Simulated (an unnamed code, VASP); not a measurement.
**AlN: VASP beside the unnamed code**

```xyz
8
Lattice="-1.6378 2.8368 0.0000 0.0000 0.0000 4.1006 4.9135 2.8368 0.0000" Properties=species:S:1:pos:R:3 pbc="T T T"
Al   -0.6200    2.0152    3.0755
Al    1.6378    4.7280    3.0755
Al    1.6378    0.9456    1.0252
Al    3.2757    3.7824    1.0252
N     0.0000    1.8912    1.0252
N     1.6378    4.7280    1.0252
N     1.6378    0.9456    3.0755
N     3.2757    3.7824    3.0755
```

Alike in both runs: task single point; functional LDA; k mesh 8 × 6 × 4; occupations gaussian, width 0.05 eV; no spin polarisation.

```csv
,VASP,unnamed code
version,VASP 6.6.1,unnamed code
potentials or method,"VASP PAW LDA potentials, release 64 (Al, N), cutoff 520 eV","scalar-relativistic, plane waves, PAW"
valence electrons in the cell,32,32
```

VASP gave:

- gap on the k mesh at the Fermi level (eV): 1.88
- least direct gap on the mesh (eV): 1.95
- pressure (GPa): 15.5
- traceless stress, the component that is largest in VASP (GPa): 22.88
- rms of the force components (eV/Å): 5.012

Problem. Which values does the unnamed code return?

Solution. gap on the k mesh at the Fermi level (eV): 1.88; least direct gap on the mesh (eV): 1.94; pressure (GPa): 14.5; traceless stress, the component that is largest in VASP (GPa): 22.21; rms of the force components (eV/Å): 4.942.

LDA's correlation is that of Perdew and Zunger in VASP and of Perdew and Wang (1992) in the unnamed code. Atom by atom the forces differ by 0.075 eV/Å (rms over components).

Run times:

|  | VASP | unnamed code |
| --- | --- | --- |
| wall time | not given | 13 s |
| run on | 1 core | 2 threads |
| processor | Intel Xeon Platinum 8259CL (Skylake/Cascade Lake) | Arm Neoverse N1 |
| launch command | `mpirun -np 1 vasp_std > vasp.out` | `dft run input.yaml --threads 2 --pin off --max-ram 4096MiB --backend cpu --events-out ev --progress --plain --runs-dir out` |

Each time is that of a single run on a shared host, so it is rough. A time includes anything else that the run computed. The unnamed code was a development build. These times show the scale of the cost.
